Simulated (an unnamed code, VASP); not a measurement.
# One calculation of TiAl3, two programs

INCAR

```
SYSTEM = TiAl3
PREC     = Accurate       ! precision mode
ENCUT    = 550            ! plane-wave cutoff, eV
EDIFF    = 1E-7           ! SCF threshold, eV
ISMEAR   = 0              ! smearing method
SIGMA    = 0.1            ! smearing width, eV
LREAL    = .False.        ! projectors in reciprocal space
LASPH    = .True.         ! aspherical terms in the spheres
NELM     = 120            ! most SCF steps
ALGO     = Normal         ! electronic algorithm
ISIF     = 3              ! what is computed and relaxed
LWAVE    = .False.        ! write WAVECAR
LCHARG   = .False.        ! write CHGCAR
GGA      = PE             ! functional
IBRION   = 2              ! ionic algorithm
NSW      = 100            ! ionic steps
EDIFFG   = -0.01          ! ionic threshold
GGA_COMPAT= .False.      
NELMIN   = 4            
KPAR     = 8
```

Contents of KPOINTS:

```
Automatic mesh
0
Gamma
  6 6 4
  0 0 0
```

File POSCAR:

```
TiAl3
1.0
    5.6160508278      0.0000000000      0.0000000000
   -2.8080254139      4.8636426858      0.0000000000
    0.0000000000      0.0000000000      9.2278102557
Ti Al
4 12
Direct
    0.3333333333      0.6666666667      0.2500000000
    0.0000000000      0.0000000000      0.0000000000
    0.0000000000      0.0000000000      0.5000000000
    0.6666666667      0.3333333333      0.7500000000
    0.5000000000      0.5000000000      0.5000000000
    0.6650690321      0.8325345160      0.7500000000
    0.5000000000      0.0000000000      0.0000000000
    0.1674654840      0.8325345160      0.7500000000
    0.5000000000      0.0000000000      0.5000000000
    0.8325345160      0.6650690321      0.2500000000
    0.0000000000      0.5000000000      0.0000000000
    0.0000000000      0.5000000000      0.5000000000
    0.5000000000      0.5000000000      0.0000000000
    0.8325345160      0.1674654840      0.2500000000
    0.3349309679      0.1674654840      0.2500000000
    0.1674654840      0.3349309679      0.7500000000
```

Input for the unnamed code:

```yaml
crystal:
  lattice:
    - [5.6160508278, 0.0, 0.0]
    - [-2.8080254139, 4.8636426858, 0.0]
    - [0.0, 0.0, 9.2278102557]
  atoms:
    - { symbol: Ti, position: [0.3333333333, 0.6666666667, 0.25] }
    - { symbol: Ti, position: [0.0, 0.0, 0.0] }
    - { symbol: Ti, position: [0.0, 0.0, 0.5] }
    - { symbol: Ti, position: [0.6666666667, 0.3333333333, 0.75] }
    - { symbol: Al, position: [0.5, 0.5, 0.5] }
    - { symbol: Al, position: [0.6650690321, 0.832534516, 0.75] }
    - { symbol: Al, position: [0.5, 0.0, 0.0] }
    - { symbol: Al, position: [0.167465484, 0.832534516, 0.75] }
    - { symbol: Al, position: [0.5, 0.0, 0.5] }
    - { symbol: Al, position: [0.832534516, 0.6650690321, 0.25] }
    - { symbol: Al, position: [0.0, 0.5, 0.0] }
    - { symbol: Al, position: [0.0, 0.5, 0.5] }
    - { symbol: Al, position: [0.5, 0.5, 0.0] }
    - { symbol: Al, position: [0.832534516, 0.167465484, 0.25] }
    - { symbol: Al, position: [0.3349309679, 0.167465484, 0.25] }
    - { symbol: Al, position: [0.167465484, 0.3349309679, 0.75] }
basis:
  ecutwfc: 420
kpoints:
  mp_grid: { grid: [6, 6, 4] }
hamiltonian:
  xc: pbe
scf:
  occupations: { method: gaussian, width: 0.1 }
output:
  forces: true
  stress: true
  eigenvalues: true
relax:
  adjacent_minimum: "off"
  f_tol: 0.01
  max_steps: 80
  cell: { stress_tol: 0.05 }
```

Alike in both runs: task relaxation of cell and atoms; functional PBE; k mesh 6 × 6 × 4; occupations gaussian, width 0.1 eV; no spin polarisation.

|  | VASP | unnamed code |
| --- | --- | --- |
| version | VASP 6.6.1 | unnamed code |
| potentials or method | VASP PAW PBE potentials, release 64 (Ti_sv, Al) | scalar-relativistic, plane waves, PAW |
| plane-wave cutoff (eV) | 550 | 420 |
| valence electrons in the cell | 84 | 84 |

|  | VASP | unnamed code | unnamed code less VASP |
| --- | --- | --- | --- |
| gap on the k mesh at the Fermi level, each at its own relaxed structure (eV) | none | none | - |
| relaxed volume (Å³/atom) | 15.81 | 15.81 | +0.004 |
| relaxed length of the cell vector where the two differ most in proportion (Å) | 9.211 | 9.215 | +0.0046 |

A gap of «none» marks a metal or a gap that the smearing closes.

Run times:

- unnamed code: 89 s of wall time on 1 thread of an Arm Neoverse V2, started by `dft run input.yaml --threads 1 --pin off --max-ram 2560MiB --backend cpu --events-out ev --progress --plain --runs-dir out`.

Each run was timed once on a shared host, so it is rough. The unnamed code's time covers its whole relaxation, of 4 steps. The unnamed code was a development build.
